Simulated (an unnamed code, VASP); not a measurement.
## Two plane-wave programs on SrAg3

INCAR

```
SYSTEM = SrAg3
PREC = Accurate ; ENCUT = 520
EDIFF = 1E-6 ; ISMEAR = 0
SIGMA = 0.05 ; LREAL = .FALSE.
LASPH = .TRUE. ; NELM = 100
ALGO = Fast ; ISIF = 2
LWAVE = .FALSE. ; LCHARG = .TRUE.
GGA = PE ; LELF = .TRUE.
LVHAR = .TRUE. ; NBANDS = 30
```

KPOINTS

```
regular mesh
0
G
  8 8 8
  0 0 0
```

File POSCAR:

```
SrAg3
1.0
    4.5708679551      0.0000000000      0.0000000000
    0.0000000000      4.5708679551      0.0000000000
    0.0000000000      0.0000000000      4.5708679551
Sr Ag
1 3
Direct
    0.0000000000      0.0000000000      0.0000000000
    0.0000000000      0.5000000000      0.5437553659
    0.5000000000      0.5000000000      0.0000000000
    0.5000000000      0.0000000000      0.5000000000
```

Input for the unnamed code:

```yaml
crystal:
  lattice:
    - [4.5708679551, 0.0, 0.0]
    - [0.0, 4.5708679551, 0.0]
    - [0.0, 0.0, 4.5708679551]
  atoms:
    - { symbol: Sr, position: [0.0, 0.0, 0.0] }
    - { symbol: Ag, position: [0.0, 0.5, 0.5437553659] }
    - { symbol: Ag, position: [0.5, 0.5, 0.0] }
    - { symbol: Ag, position: [0.5, 0.0, 0.5] }
basis:
  ecutwfc: 420
  ecutrho_ratio: 4
kpoints:
  mp_grid: { grid: [8, 8, 8] }
hamiltonian:
  xc: pbe
scf:
  occupations: { method: gaussian, width: 0.05 }
output:
  forces: true
  stress: true
  eigenvalues: true
```

Alike in both runs: task single point; functional PBE; k mesh 8 × 8 × 8; occupations gaussian, width 0.05 eV; no spin polarisation.

|  | VASP | unnamed code |
| --- | --- | --- |
| version | VASP 6.6.1 | unnamed code |
| potentials or method | VASP PAW PBE potentials, release 64 (Sr_sv, Ag), cutoff 520 eV | scalar-relativistic, plane waves, PAW |
| valence electrons in the cell | 43 | 67 |

The unnamed code gave:

```
gap on the k mesh at the Fermi level (eV)                     : none
pressure (GPa)                                                : 0.4
traceless stress, the component that is largest in VASP (GPa) : 0.14
rms of the force components (eV/Å)                            : 0.190
```

Which values does VASP return?

gap on the k mesh at the Fermi level (eV): none; pressure (GPa): 0.5; traceless stress, the component that is largest in VASP (GPa): 0.14; rms of the force components (eV/Å): 0.192.

Atom by atom the forces differ by 0.002 eV/Å (rms over components). A gap of «none» marks a metal or a gap that the smearing closes. The functional is the same, so the differences come from potentials, cutoffs and numerics. VASP's potentials hold 43 valence electrons a cell and the unnamed code's 67, so a difference there can come from the potentials and not from the codes.

Run times:

|  | unnamed code | VASP |
| --- | --- | --- |
| wall time | 22 s | not given |
| run on | 2 threads | 1 core |
| processor | Arm Neoverse V2 | Intel Xeon Platinum 8488C (Sapphire Rapids) |
| launch command | `dft run input.yaml --threads 2 --pin off --max-ram 2662MiB --backend cpu --events-out ev --progress --plain --runs-dir out` | `mpirun -np 1 vasp_std > vasp.out` |

Each time is that of a single run on a host shared with other jobs, which can slow it. A run may also have computed things that aren't shown. The unnamed code was a development build. These times show the scale of the cost.
